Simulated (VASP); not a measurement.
# MgZn3O4 (P4/mmm) in VASP: notebook, part 2 of 2

VASP 6.6.1. The steps go on from the part before.

## 4. Single point, PBE

INCAR

```
SYSTEM = MgZn3O4
ALGO = Normal
EDIFF = 1E-6
ENCUT = 520
GGA = PE
ISIF = 2
ISMEAR = 0
LASPH = .True.
LCHARG = .False.
LREAL = .False.
LWAVE = .False.
NBANDS = 41
NELM = 80
PREC = Accurate
SIGMA = 0.02
```

KPOINTS

```
k-points
0
Gamma
  10 10 4
  0 0 0
```

POSCAR

```
MgZn3O4
1.0
    3.0511357730      0.0000000000      0.0000000000
    0.0000000000      3.0511357730      0.0000000000
    0.0000000000      0.0000000000      8.6177080198
Mg Zn O
1 3 4
Direct
    0.0000000000      0.0000000000      0.0000000000
    0.5000000000      0.5000000000      0.2498069481
    0.0000000000      0.0000000000      0.5000000000
    0.5000000000      0.5000000000      0.7501930519
    0.0000000000      0.0000000000      0.2476411702
    0.5000000000      0.5000000000      0.5000000000
    0.0000000000      0.0000000000      0.7523588298
    0.5000000000      0.5000000000      0.0000000000
```

Potentials or basis: VASP PAW PBE potentials, release 64 (Mg, Zn, O).

On the command line:

```console
> cat potpaw_PBE.64/Mg/POTCAR potpaw_PBE.64/Zn/POTCAR potpaw_PBE.64/O/POTCAR > POTCAR
> mpirun -np 1 vasp_std > vasp.out
```

OUTCAR:

```text
SYSTEM = MgZn3O4
   EDIFF = 1E-6
   ENCUT = 520
   GGA = PE
   ISIF = 2
   ISMEAR = 0
   LASPH = .True.
   LREAL = .False.
   NELM = 80
   PREC = Accurate

 ion  position               nearest neighbor table
   1  0.000  0.000  0.000-   5 2.13   7 2.13   8 2.16   8 2.16   8 2.16   8 2.16   4 3.05   4 3.05
                             2 3.05   4 3.05   2 3.05   2 3.05   4 3.05   2 3.05
   2  0.500  0.500  0.250-   8 2.15   6 2.16   5 2.16   5 2.16   5 2.16   5 2.16   1 3.05   1 3.05
                             1 3.05   1 3.05
   3  0.000  0.000  0.500-   6 2.16   6 2.16   6 2.16   6 2.16   7 2.17   5 2.17
   4  0.500  0.500  0.750-   8 2.15   6 2.16   7 2.16   7 2.16   7 2.16   7 2.16   1 3.05   1 3.05
                             1 3.05   1 3.05
[... 1275 lines left out ...]
  external PRESSURE =       4.9462435 kB  Pullay stress =       0.0000000 kB

 VOLUME and BASIS-vectors are now :
 -----------------------------------------------------------------------------
  energy-cutoff  :      520.00
  volume of cell :       80.23
      direct lattice vectors                 reciprocal lattice vectors
     3.051135773  0.000000000  0.000000000     0.327746805  0.000000000  0.000000000
     0.000000000  3.051135773  0.000000000     0.000000000  0.327746805  0.000000000
     0.000000000  0.000000000  8.617708020     0.000000000  0.000000000  0.116040135

 POSITION                                       TOTAL-FORCE (eV/Angst)
 -----------------------------------------------------------------------------------
      0.00000      0.00000      0.00000         0.000000      0.000000      0.000000
      1.52557      1.52557      2.15276         0.000000      0.000000      0.001218
      0.00000      0.00000      4.30885         0.000000      0.000000      0.000000
      1.52557      1.52557      6.46494        -0.000000     -0.000000     -0.001218
      0.00000      0.00000      2.13410         0.000000      0.000000     -0.047273
      1.52557      1.52557      4.30885         0.000000      0.000000      0.000000
      0.00000      0.00000      6.48361        -0.000000     -0.000000      0.047273
      1.52557      1.52557      0.00000         0.000000      0.000000      0.000000
 -----------------------------------------------------------------------------------
    total drift:                                0.000000     -0.000000     -0.000000

  FREE ENERGIE OF THE ION-ELECTRON SYSTEM (eV)
  ---------------------------------------------------
  free  energy   TOTEN  =       -37.8200438426 eV

  energy  without entropy=      -37.8200438426  energy(sigma->0) =      -37.82004384
```

Wall time 2.2 min (1 thread of Intel Xeon 6975P-C (Granite Rapids), shared host); peak memory 0.28 GiB.

What came out:

| Quantity | Value |
| --- | --- |
| Free energy | -37.8200 eV |
| Pressure | 0.5 GPa |
| Largest force | 0.047 eV/Å |
| Band gap on the k mesh | 1.11 eV (least direct gap 2.26 eV) |

Forces in eV/Å, atoms in the order of the input:
```
Mg   0.000  0.000  0.000
Zn   0.000  0.000  0.001
Zn   0.000  0.000  0.000
Zn   0.000  0.000 -0.001
O    0.000  0.000 -0.047
O    0.000  0.000  0.000
O    0.000  0.000  0.047
O    0.000  0.000  0.000
```

A k mesh can miss the band edges.

## 5. Relaxation of cell and atoms, PBE

This run uses another cell than the first one, of 12.15 Å³/atom.

INCAR

```
PREC = Accurate
ENCUT = 600
EDIFF = 1E-7
ISMEAR = 0
SIGMA = 0.1
LREAL = F
LASPH = T
NELM = 60
ALGO = Normal
ISIF = 3
LWAVE = F
LCHARG = F
GGA = PE
IBRION = 2
NSW = 90
EDIFFG = -0.04
```

KPOINTS

```
Automatic mesh
0
Gamma
  6 6 2
```

POSCAR

```
MgZn3O4
1.0
    3.2514586400      0.0000000000      0.0000000000
    0.0000000000      3.2514586400      0.0000000000
    0.0000000000      0.0000000000      9.1965138200
Mg Zn O
1 3 4
Direct
    0.0000000000      0.0000000000      0.0000000000
    0.5000000000      0.5000000000      0.2500000000
    0.0000000000      0.0000000000      0.5000000000
    0.5000000000      0.5000000000      0.7500000000
    0.0000000000      0.0000000000      0.2500000000
    0.5000000000      0.5000000000      0.5000000000
    0.0000000000      0.0000000000      0.7500000000
    0.5000000000      0.5000000000      0.0000000000
```

Potentials or basis: VASP PAW PBE potentials, release 64 (Mg, Zn, O).

On the command line:

```console
> cat potpaw_PBE.64/Mg/POTCAR potpaw_PBE.64/Zn/POTCAR potpaw_PBE.64/O/POTCAR > POTCAR
> mpirun -np 1 vasp_std > vasp.out
```

OUTCAR:

```text
PREC = Accurate
   ENCUT = 600
   EDIFF = 1E-7
   ISMEAR = 0
   LREAL = F
   LASPH = T
   NELM = 60
   ISIF = 3
   GGA = PE
   IBRION = 2
   NSW = 90
   EDIFFG = -0.04

 ion  position               nearest neighbor table
   1  0.000  0.000  0.000-   8 2.30   8 2.30   8 2.30   8 2.30   5 2.30   7 2.30   4 3.25   4 3.25
                             2 3.25   4 3.25   2 3.25   2 3.25   4 3.25   2 3.25
   2  0.500  0.500  0.250-   5 2.30   5 2.30   5 2.30   5 2.30   8 2.30   6 2.30   1 3.25   1 3.25
                             1 3.25   1 3.25
   3  0.000  0.000  0.500-   6 2.30   6 2.30   6 2.30   6 2.30   7 2.30   5 2.30
   4  0.500  0.500  0.750-   7 2.30   7 2.30   7 2.30   7 2.30   8 2.30   6 2.30   1 3.25   1 3.25
                             1 3.25   1 3.25
   5  0.000  0.000  0.250-   2 2.30   2 2.30   2 2.30   2 2.30   3 2.30   1 2.30
   6  0.500  0.500  0.500-   3 2.30   3 2.30   3 2.30   3 2.30   4 2.30   2 2.30
   7  0.000  0.000  0.750-   4 2.30   4 2.30   4 2.30   4 2.30   1 2.30   3 2.30
   8  0.500  0.500  0.000-   1 2.30   1 2.30   1 2.30   1 2.30   4 2.30   2 2.30

  LATTYP: Found a simple tetragonal cell.
 ALAT       =     3.2514586400
 C/A-ratio  =     2.8284271271

  Lattice vectors:

 A1 = (   3.2514586400,   0.0000000000,   0.0000000000)
 A2 = (   0.0000000000,   3.2514586400,   0.0000000000)
 A3 = (   0.0000000000,   0.0000000000,   9.1965138200)

Analysis of symmetry for initial positions (statically):
=====================================================================
 Subroutine PRICEL returns:
 Original cell was already a primitive cell.

 Routine SETGRP: Setting up the symmetry group for a
 simple tetragonal supercell.

 Subroutine GETGRP returns: Found 16 space group operations
[... 165 lines left out ...]

 number of electron      62.0000028 magnetization

 Free energy of the ion-electron system (eV)
  ---------------------------------------------------
  ext. energy  EPLUGINS =         0.00000000
  ---------------------------------------------------
  free energy    TOTEN  =       -36.58848432 eV

  energy without entropy =      -36.58829892  energy(sigma->0) =      -36.58839162

 E-fermi :   1.2931     XC(G=0): -10.8125

 val. band max:        1.1015211678   @ k =   0.5000   0.0000   0.0000
 cond. band min:       1.4438106984   @ k =   0.0000   0.0000   0.0000
 fundamental gap:      0.3422895306
 Fermi energy:         1.2931230286

 k-point     1 :       0.0000    0.0000    0.0000
  band No.  band energies     occupation
      1     -15.7762      2.00000
      2     -15.3439      2.00000
      3     -15.2415      2.00000
      4     -14.8347      2.00000
      5      -4.1005      2.00000
      6      -3.8197      2.00000
[... 1124 lines left out ...]
--------------------------------------- Ionic step        9  -------------------------------------------

 number of electron      61.9999996 magnetization

 Free energy of the ion-electron system (eV)
  ---------------------------------------------------
  ext. energy  EPLUGINS =         0.00000000
  ---------------------------------------------------
  free energy    TOTEN  =       -37.86629828 eV

  energy without entropy =      -37.86629828  energy(sigma->0) =      -37.86629828

 E-fermi :   3.2267     XC(G=0): -11.8006

 val. band max:        2.7855215915   @ k =   0.5000   0.0000   0.0000
 cond. band min:       3.8923194876   @ k =   0.0000   0.0000   0.0000
 fundamental gap:      1.1067978961
 Fermi energy:         3.2266542229

 k-point     1 :       0.0000    0.0000    0.0000
  band No.  band energies     occupation
      1     -15.5089      2.00000
      2     -14.8326      2.00000
      3     -14.7193      2.00000
      4     -14.0318      2.00000
      5      -3.1383      2.00000
      6      -2.5674      2.00000
[... 824 lines left out ...]
  FREE ENERGIE OF THE ION-ELECTRON SYSTEM (eV)
  ---------------------------------------------------
  free  energy   TOTEN  =       -37.8662982797 eV

  energy  without entropy=      -37.8662982797  energy(sigma->0) =      -37.86629828

 reached required accuracy - stopping structural energy minimisation
```

Run time: 6.9 min. Hardware: 1 thread of Intel Xeon 6975P-C (Granite Rapids), shared host; peak memory 0.29 GiB.

What came out:

```yaml
Free_energy: -37.8663 eV
Relaxed_volume: 10.04 Å³/atom
Relaxed_cell: a = 3.053 Å, b = 3.053 Å, c = 8.619 Å, α = 90.00°, β = 90.00°, γ = 90.00°
Space_group_after_relaxing_to_0.1_Å: P4/mmm (No. 123)
Energy_gained_by_relaxing: 159.7 meV/atom
Ionic_steps: 9
Pressure_after_relaxing: 0.1 GPa
Largest_force_after_relaxing: 0.018 eV/Å
Band_gap_on_the_k_mesh: 1.11 eV (least direct gap 2.25 eV)
```

Forces in eV/Å, atoms in the order of the input:
```
Mg   0.000  0.000  0.000
Zn   0.000  0.000 -0.011
Zn   0.000  0.000  0.000
Zn   0.000  0.000  0.011
O    0.000  0.000 -0.018
O    0.000  0.000  0.000
O    0.000  0.000  0.018
O    0.000  0.000  0.000
```

The path:
```tsv
step	energy change (eV)	largest force (eV/Å)	pressure (GPa)	volume (Å³)
1	0.0000	0.1335	-20.33	97.23
2	-1.1997	0.2230	7.52	77.10
3	-1.2739	0.1971	0.08	80.35
4	-1.2734	0.1947	-0.54	80.66
5	-1.2760	0.0856	-0.55	80.65
6	-1.2766	0.0867	-0.54	80.64
7	-1.2775	0.0423	0.37	80.19
8	-1.2775	0.0513	0.18	80.28
9	-1.2778	0.0183	0.09	80.33
```

Final structure:
```
Mg Zn O
1.0
     3.05299    0.00000    0.00000
     0.00000    3.05299    0.00000
     0.00000    0.00000    8.61872
Mg Zn O
1 3 4
Cartesian
  0.0000 0.0000 0.0000
  1.5265 1.5265 2.1531
  0.0000 0.0000 4.3094
  1.5265 1.5265 6.4656
  0.0000 3.0530 2.1322
  1.5265 1.5265 4.3094
  0.0000 0.0000 6.4865
  1.5265 1.5265 0.0000
```

Caveat: the volume moved by over 15 % at a fixed basis, so the end points are rough. A k mesh can miss the band edges.

## 6. Overview

```csv
task,cell,k mesh,cutoff (eV),smearing,gap on the mesh (eV),pressure (GPa),largest force (eV/Å)
single point,"a = 3.051, b = 3.051, c = 8.618 Å, 8 atoms, atomic positions A",6 × 6 × 2,520,gaussian 0.1 eV,1.11,0.5,0.05
single point,"a = 3.251, b = 3.251, c = 9.197 Å, 8 atoms, atomic positions B",6 × 6 × 2,520,gaussian 0.1 eV,0.34,-20.2,0.13
single point,"a = 3.051, b = 3.051, c = 8.618 Å, 8 atoms, atomic positions A",10 × 10 × 4,520,gaussian 0.02 eV,1.11,0.5,0.05
relaxation of cell and atoms,"relaxed from a = 3.251, b = 3.251, c = 9.197 Å, 8 atoms, atomic positions B",6 × 6 × 2,600,gaussian 0.1 eV,1.11,0.1,0.02
```

Alike in all rows: level PBE; potentials or basis VASP PAW PBE potentials, release 64 (Mg, Zn, O); no spin polarisation.

Caveats: the cell stands under tension (at least some runs); the volume moved by over 15 % at a fixed basis, so the end points are rough (at least some runs).

Total energies depend on the potentials used, so only differences within one code and one set of settings carry meaning.
